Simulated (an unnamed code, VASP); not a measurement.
## Two plane-wave programs on CsTa2

```xyz
3
Lattice="2.6362 -4.5672 0.0000 2.6362 4.5672 0.0000 0.0000 0.0000 3.0267" Properties=species:S:1:pos:R:3 pbc="T T T"
Cs    0.0000    0.0000    1.5133
Ta    2.6362    1.5226    1.5133
Ta    2.6362   -1.5226    1.5133
```

Alike in both runs: functional PBE; k mesh 10 × 10 × 16; occupations gaussian, width 0.1 eV; no spin polarisation.

The unnamed code relaxed the structure, and its values are those at the end. VASP's run is a single point on that final structure, the one shown.

```csv
,VASP,unnamed code
version,VASP 6.6.1,unnamed code
potentials or method,"VASP PAW PBE potentials, release 64 (Cs_sv, Ta_sv_GW)","scalar-relativistic, plane waves, PAW"
plane-wave cutoff (eV),500,420
valence electrons in the cell,35,35
```

|  | VASP | unnamed code | unnamed code less VASP |
| --- | --- | --- | --- |
| gap on the k mesh at the Fermi level (eV) | none | none | - |
| pressure (GPa) | 0.4 | 0.0 | -0.36 |

A gap of «none» marks a metal or a gap that the smearing closes.

Spin-orbit coupling is off throughout.

How long it took:

- unnamed code: 194 s of wall time on 1 thread of an Arm Neoverse V2, started by `dft run input.yaml --threads 1 --pin off --max-ram 2560MiB --backend cpu --events-out ev --progress --plain --runs-dir out`.

Each run was timed once on a shared host, so it is rough. The unnamed code's time covers its whole relaxation, of 9 steps. The unnamed code was a development build.
